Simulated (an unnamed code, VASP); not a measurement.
## One calculation of MnO, two programs

File INCAR:

```
PREC = Accurate
ENCUT = 600
EDIFF = 1E-6
ISMEAR = 0
SIGMA = 0.05
LREAL = False
LASPH = True
NELM = 200
ALGO = Normal
ISIF = 2
LWAVE = False
LCHARG = False
ISPIN = 2
MAGMOM = 5 5 0 0
LORBIT = 11
LMAXMIX = 4
GGA = PE
NBANDS = 31
GGA_COMPAT = False
```

The input KPOINTS:

```
Automatic mesh
0
Gamma
  8 8 6
```

Contents of POSCAR:

```
MnO
1.0
    0.0000000000      2.2200320392     -2.2200320392
    0.0000000000      2.2200320392      2.2200320392
    4.4400640784      0.0000000000      0.0000000000
Mn O
2 2
Direct
    0.0000000000      0.0000000000      0.0000000000
    0.5000000000      0.5000000000      0.5000000000
    0.0000000000      1.0000000000      0.5000000000
    0.5000000000      1.5000000000      1.0000000000
```

Input for the unnamed code:

```yaml
crystal:
  lattice:
    - [0.0, 2.2200320392, -2.2200320392]
    - [0.0, 2.2200320392, 2.2200320392]
    - [4.4400640784, 0.0, 0.0]
  atoms:
    - { symbol: Mn, position: [0.0, 0.0, 0.0], spin: 5.0 }
    - { symbol: O, position: [0.0, 1.0, 0.5] }
    - { symbol: Mn, position: [0.5, 0.5, 0.5], spin: 5.0 }
    - { symbol: O, position: [0.5, 1.5, 1.0] }
basis:
  ecutwfc: 420
  ecutrho_ratio: 4
kpoints:
  mp_grid: { grid: [8, 8, 6] }
hamiltonian:
  xc: pbe
scf:
  occupations: { method: gaussian, width: 0.05 }
  lower_state_search: "off"
output:
  forces: true
  stress: true
  eigenvalues: true
  populations: true
magnetization:
  spin_polarized: true
```

Alike in both runs: task single point; functional PBE; k mesh 8 × 8 × 6; occupations gaussian, width 0.05 eV; collinear spin.

```csv
,VASP,unnamed code
version,VASP 6.6.1,unnamed code
potentials or method,"VASP PAW PBE potentials, release 64 (Mn_pv, O)","scalar-relativistic, plane waves, PAW"
plane-wave cutoff (eV),600,420
valence electrons in the cell,38,42
```

|  | VASP | unnamed code | unnamed code less VASP |
| --- | --- | --- | --- |
| gap on the k mesh at the Fermi level (eV) | none | none | - |
| pressure (GPa) | 0.4 | 0.4 | -0.03 |
| net moment per atom (μB) | 2.39 | 2.39 | 0.000 |
| size of the moment on the site where the two differ most (μB) | 4.33 | 4.05 | -0.287 |

Site moments also hang on the region over which each program counts them. A gap of «none» marks a metal or a gap that the smearing closes. VASP's potentials hold 38 valence electrons a cell and the unnamed code's 42, so a difference there can come from the potentials and not from the codes.

Time and hardware:

|  | unnamed code | VASP |
| --- | --- | --- |
| wall time | 7 s | not given |
| run on | 2 threads | 1 core |
| processor | Intel Xeon Platinum 8175M (Skylake/Cascade Lake) | virtual AMD Turin |
| launch command | `dft run input.yaml --threads 2 --pin off --max-ram 5120MiB --backend cpu --events-out ev --progress --plain --runs-dir out` | `mpirun -np 1 vasp_std > vasp.out` |

Each time is that of a single run on a host shared with other jobs, which can slow it. A run may also have computed things that aren't shown. The unnamed code was a development build. These times show the scale of the cost.
